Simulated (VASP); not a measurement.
## InSb: single point with PBE+D3(BJ)

The system is InSb, a slab with vacuum.

```
In Sb
1.0
     4.80300    0.00000    0.00000
    -2.40150    4.15952    0.00000
     0.00000    0.00000   28.00000
In Sb
1 1
Direct
  0.33333 0.66667 0.51186
  0.66667 0.33333 0.48814
```

```json
{"Program": "VASP 6.6.1", "Task": "single point", "Functional": "PBE", "Dispersion": "D3(BJ)", "Potentials or basis": "VASP PAW PBE potentials, release 64 (In_d, Sb)", "Cutoff": "400 eV", "k mesh": "9 × 9 × 1", "Occupations": "gaussian, width 0.02 eV", "Spin": "no spin polarisation"}
```

| Item | Value |
| --- | --- |
| Largest force | 0.069 eV/Å |
| Band gap on the k mesh | 0.16 eV (least direct gap 0.40 eV) |
| Dispersion energy per atom | -0.130 eV |

Forces on the atoms (eV/Å):
```
In   0.000  0.000  0.069
Sb   0.000  0.000 -0.069
```

Levels at points of the mesh, in eV from the valence-band top:
| k point | band 7 | band 8 | band 9 | band 10 | band 11 | band 12 |
| --- | --- | --- | --- | --- | --- | --- |
| (0.00, 0.00, 0.00) | -2.17 | -0.24 | -0.24 | 0.16 | 3.05 | 3.86 |

It took 2.2 min on 1 thread of Intel Xeon 8481C, with other jobs on the host, peak memory 0.49 GiB.

Caveat: semilocal functionals underestimate gaps, and a narrow one can read as zero; spin-orbit coupling is left out, which moves the levels of the heavy elements.
